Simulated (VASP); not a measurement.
# Ga: single point with r2SCAN

Crystal: Ga.

```
CELL_PARAMETERS angstrom
2.23185 -3.79323 0.00000
2.23185 3.79323 0.00000
0.00000 0.00000 4.53464
ATOMIC_POSITIONS crystal
Ga 0.84423 0.15577 0.08558
Ga 0.65577 0.34423 0.58558
Ga 0.15577 0.84423 0.91442
Ga 0.34423 0.65577 0.41442
```

* Program: VASP 6.6.1
* Task: single point
* Functional: r2SCAN
* Potentials or basis: VASP PAW PBE potentials, release 64 (Ga_d)
* Cutoff: 550 eV
* k mesh: 4 × 4 × 4
* Occupations: fermi-dirac, width 0.1 eV
* Spin: no spin polarisation

- Pressure: -0.1 GPa
- Largest force: 0.114 eV/Å
- Band gap on the k mesh: zero (bands 26 and 27 overlap by 1.08 eV)

Forces on the atoms (eV/Å):
```
Ga   0.000  0.111  0.027
Ga   0.000 -0.111  0.027
Ga   0.000 -0.111 -0.027
Ga   0.000  0.111 -0.027
```

Stress tensor (GPa, compression positive):
```
 1.78  0.00  0.00
 0.00  0.00  0.00
 0.00  0.00 -1.98
```

Levels at points of the mesh, in eV from the Fermi level:
```tsv
k point	band 22	band 23	band 24	band 25	band 26	band 27	band 28	band 29	band 30	band 31
(0.00, 0.00, 0.00)	-4.53	-4.10	-1.90	-1.53	-0.85	0.95	1.14	1.24	5.55	5.66
(0.50, 0.00, 0.00)	-9.10	-3.62	-3.62	-1.65	-1.65	0.83	0.83	4.40	4.40	5.64
(0.50, 0.50, 0.00)	-7.68	-4.22	-3.53	-1.91	-1.77	1.09	1.19	3.69	3.95	4.36
(0.00, 0.00, 0.50)	-9.81	-0.10	-0.10	-0.03	-0.03	0.18	0.18	2.17	2.17	4.24
(0.50, 0.00, 0.50)	-7.60	-6.65	-6.65	-1.70	-1.70	0.70	0.70	7.68	7.68	8.14
(0.50, 0.50, 0.50)	-8.06	-5.65	-5.65	-1.42	-1.42	-0.85	-0.85	6.99	6.99	8.52
```

Wall time 3.3 min on 1 thread of Intel(R) Xeon(R) Processor (Emerald Rapids) (shared host), peak memory 0.23 GiB.

Caveat: the k points lie up to 0.41 Å⁻¹ apart, too coarse for converged energies and pressures of a metal; the PAW data sets were made with another functional, which shifts forces and pressure a little.
